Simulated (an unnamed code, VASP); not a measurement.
# One calculation of Te, two programs

Contents of INCAR:

```
PREC = Accurate
ENCUT = 520
EDIFF = 1E-6
ISMEAR = -1
SIGMA = 0.05
LREAL = False
LASPH = True
NELM = 60
ALGO = Normal
ISIF = 2
LWAVE = False
LCHARG = False
GGA = PE
NBANDS = 16
```

The input KPOINTS:

```
Automatic mesh
0
Gamma
  7 7 5
```

File POSCAR:

```
Te
1.0
    4.4763807258      0.0000000000      0.0000000000
   -2.2381903629      3.8766594256      0.0000000000
    0.0000000000      0.0000000000      5.9540927972
Te
3
Direct
    0.7310000000      0.7310000000      0.5000000000
    0.0000000000      0.2690000000      0.8333333333
    0.2690000000      0.0000000000      0.1666666667
```

The input input.yaml:

```yaml
crystal:
  lattice:
    - [4.4763807258, 0.0, 0.0]
    - [-2.2381903629, 3.8766594256, 0.0]
    - [0.0, 0.0, 5.9540927972]
  atoms:
    - { symbol: Te, position: [0.731, 0.731, 0.5] }
    - { symbol: Te, position: [0.0, 0.269, 0.8333333333] }
    - { symbol: Te, position: [0.269, 0.0, 0.1666666667] }
kpoints:
  mp_grid: { grid: [7, 7, 5] }
scf:
  occupations: { method: fermi_dirac, width: 0.05 }
hamiltonian:
  xc: pbe
  pseudopotentials: { kind: all_electron, lapw: { basis_error: 0.001 } }
output:
  forces: true
  stress: true
  eigenvalues: true
```

Change from the starting cell: volume scaled by 1.02.

Alike in both runs: task single point; functional PBE; k mesh 7 × 7 × 5; occupations fermi-dirac, width 0.05 eV; no spin polarisation.

|  | VASP | unnamed code |
| --- | --- | --- |
| version | VASP 6.6.1 | unnamed code |
| potentials or method | VASP PAW PBE potentials, release 64 (Te), cutoff 520 eV | all-electron LAPW, scalar-relativistic |

|  | VASP | unnamed code | unnamed code less VASP |
| --- | --- | --- | --- |
| gap on the k mesh at the Fermi level (eV) | 0.63 | 0.64 | +0.008 |
| least direct gap on the mesh (eV) | 0.78 | 0.79 | +0.015 |
| pressure (GPa) | 0.7 | 0.7 | +0.01 |
| traceless stress, the component that is largest in VASP (GPa) | 0.06 | 0.05 | -0.016 |
| rms of the force components (eV/Å) | 0.046 | 0.038 | -0.0080 |

Atom by atom the forces differ by 0.008 eV/Å (rms over components). The unnamed code ran all-electron here, and VASP with PAW potentials.

Neither program's run includes spin-orbit coupling.

How long it took:

|  | VASP | unnamed code |
| --- | --- | --- |
| wall time | not given | 28 s |
| run on | 1 core | 2 threads |
| processor | Intel Xeon Platinum 8488C (Sapphire Rapids) | Intel Xeon Platinum 8488C (Sapphire Rapids) |
| launch command | `mpirun -np 1 vasp_std > vasp.out` | `dft run input.yaml --threads 2 --pin off --max-ram 5120MiB --backend cpu --events-out ev --progress --plain --runs-dir out` |

Each run was timed once on a shared host, so it is rough. A time includes anything else that the run computed. The unnamed code was a development build.
